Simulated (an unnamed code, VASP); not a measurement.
One calculation of SiC, two programs

File POSCAR:

```
SiC
1.0
    4.3480000000      0.0000000000      0.0000000000
    0.0000000000      2.1740000000     -2.1740000000
    0.0000000000      8.6433203436      8.6433203436
Si C
6 6
Direct
    0.0000000000      0.0000000000      0.6916776265
    0.5000000000      0.5000000000      0.0628683513
    0.0000000000      0.0000000000      0.1886302064
    0.5000000000      0.5000000000      0.3143920614
    0.0000000000      0.0000000000      0.4401539164
    0.5000000000      0.5000000000      0.5659157714
    0.7500000000      0.0000000000      0.3143920614
    0.2500000000      0.5000000000      0.4401539164
    0.7500000000      0.0000000000      0.5659157714
    0.2500000000      0.5000000000      0.6916776265
    0.7500000000      0.0000000000      0.0628683513
    0.2500000000      0.5000000000      0.1886302064
```

INCAR.step1

```
SYSTEM = SiC
ALGO     = Normal         ! electronic algorithm
EDIFF    = 1E-4           ! SCF threshold, eV
ENCUT    = 520            ! plane-wave cutoff, eV
GGA      = PE             ! functional
ISMEAR   = 0              ! smearing method
LASPH    = .True.         ! aspherical terms in the spheres
LCHARG   = .False.        ! write CHGCAR
LREAL    = .False.        ! projectors in reciprocal space
LWAVE    = .True.         ! write WAVECAR
NBANDS   = 36             ! bands
NELM     = 80             ! most SCF steps
PREC     = Accurate       ! precision mode
SIGMA    = 0.05           ! smearing width, eV
```

The input INCAR.step2:

```
SYSTEM = SiC
ALGO     = Normal         ! electronic algorithm
EDIFF    = 1E-6           ! SCF threshold, eV
ENCUT    = 520            ! plane-wave cutoff, eV
ISIF     = 2              ! what is computed and relaxed
ISMEAR   = 0              ! smearing method
ISTART   = 1            
LASPH    = .True.         ! aspherical terms in the spheres
LCHARG   = .True.         ! write CHGCAR
LELF     = .True.         ! ELF
LMIXTAU  = .True.       
LREAL    = .False.        ! projectors in reciprocal space
LVHAR    = .True.       
LWAVE    = .False.        ! write WAVECAR
METAGGA  = R2SCAN         ! meta-GGA
NBANDS   = 36             ! bands
NELM     = 80             ! most SCF steps
PREC     = Accurate       ! precision mode
SIGMA    = 0.05           ! smearing width, eV
```

File KPOINTS:

```
k-points
0
Gamma
  6 9 3
  0 0 0
```

Input for the unnamed code:

```yaml
crystal:
  lattice:
    - [4.348, 0.0, 0.0]
    - [0.0, 2.174, -2.174]
    - [0.0, 8.6433203436, 8.6433203436]
  atoms:
    - { symbol: Si, position: [0.0, 0.0, 0.6916776265] }
    - { symbol: Si, position: [0.5, 0.5, 0.0628683513] }
    - { symbol: Si, position: [0.0, 0.0, 0.1886302064] }
    - { symbol: Si, position: [0.5, 0.5, 0.3143920614] }
    - { symbol: Si, position: [0.0, 0.0, 0.4401539164] }
    - { symbol: Si, position: [0.5, 0.5, 0.5659157714] }
    - { symbol: C, position: [0.75, 0.0, 0.3143920614] }
    - { symbol: C, position: [0.25, 0.5, 0.4401539164] }
    - { symbol: C, position: [0.75, 0.0, 0.5659157714] }
    - { symbol: C, position: [0.25, 0.5, 0.6916776265] }
    - { symbol: C, position: [0.75, 0.0, 0.0628683513] }
    - { symbol: C, position: [0.25, 0.5, 0.1886302064] }
basis:
  ecutwfc: 500
kpoints:
  mp_grid: { grid: [6, 9, 3] }
hamiltonian:
  xc: r2scan
scf:
  occupations: { method: gaussian, width: 0.05 }
output:
  forces: true
  stress: true
  eigenvalues: true
```

Alike in both runs: task single point; functional r2SCAN; k mesh 6 × 9 × 3; occupations gaussian, width 0.05 eV; no spin polarisation.

```csv
,VASP,unnamed code
version,VASP 6.6.1,unnamed code
potentials or method,"VASP PAW PBE potentials, release 64 (Si, C)","scalar-relativistic, plane waves, PAW"
plane-wave cutoff (eV),520,500
valence electrons in the cell,48,48
```

```tsv
	VASP	unnamed code	unnamed code less VASP
gap on the k mesh at the Fermi level (eV)	0.48	0.49	+0.016
least direct gap on the mesh (eV)	0.55	0.56	+0.016
pressure (GPa)	-4.3	-4.3	+0.06
traceless stress, the component that is largest in VASP (GPa)	-1.91	-1.92	-0.005
rms of the force components (eV/Å)	1.071	1.071	+0.0002
```

VASP's potentials were made for PBE, not for r2SCAN. Atom by atom the forces differ by 0.005 eV/Å (rms over components).

Run times:

- unnamed code: 11 s of wall time on 2 threads of a virtual AMD Turin (Zen 5), started by `dft run input.yaml --threads 2 --pin off --max-ram 5120MiB --backend cpu --events-out ev --progress --plain --runs-dir out`.

Each time is that of a single run on a host shared with other jobs, which can slow it. A run may also have computed things that aren't shown. The unnamed code was a development build. These times show the scale of the cost.
